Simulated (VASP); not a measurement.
A run of VASP 6.6.1 is set up as follows.

INCAR

```
PREC = Accurate
ENCUT = 520
EDIFF = 1E-6
ISMEAR = 0
SIGMA = 0.1
LREAL = False
LASPH = True
NELM = 100
ALGO = Normal
ISIF = 2
LWAVE = False
LCHARG = False
GGA = PE
NBANDS = 38
```

The input KPOINTS:

```
regular mesh
0
Gamma
  12 10 6
```

The input POSCAR:

```
Ta3AlN4
1.0
    2.9664570282      0.0000000000      0.0000000000
    0.0000000000      4.3542477638      0.0000000000
    0.0000000000      0.0000000000      6.3888059760
Ta Al N
3 1 4
Direct
    0.0000000000      0.0000000000      0.0000000000
    0.5000000000      0.5000000000      0.2455923774
    0.5000000000      0.5000000000      0.7544076226
    0.0000000000      0.0000000000      0.5000000000
    0.0000000000      0.5000000000      0.0000000000
    0.5000000000      0.0000000000      0.2852419812
    0.0000000000      0.5000000000      0.5000000000
    0.5000000000      0.0000000000      0.7147580188
```

Potentials or basis: VASP PAW PBE potentials, release 64 (Ta_pv, Al, N).

The run is started by

```bash
$ cat potpaw_PBE.64/Ta_pv/POTCAR potpaw_PBE.64/Al/POTCAR potpaw_PBE.64/N/POTCAR > POTCAR
$ mpirun -np 1 vasp_std > vasp.out
```

Q: Estimate the pressure.

A: 0.5 GPa.

Q: What does it give for the largest force?

A: 0.030 eV/Å.

Q: Estimate the band gap on the k mesh.

A: Zero (bands 28 and 29 overlap by 2.20 eV).

Forces on the atoms (eV/Å):
```
Ta   0.000  0.000  0.000
Ta   0.000  0.000  0.006
Ta   0.000  0.000 -0.006
Al   0.000  0.000  0.000
N    0.000  0.000  0.000
N    0.000  0.000  0.030
N    0.000  0.000  0.000
N    0.000  0.000 -0.030
```

Caveat: spin-orbit coupling is left out, which moves the levels of the heavy elements.

Run time: the PBE single point behind this (8 atoms in its input) took 3.4 min (wall time) on one MPI rank of Intel Xeon 6975P-C (Granite Rapids). The host was shared, so the time is rough.
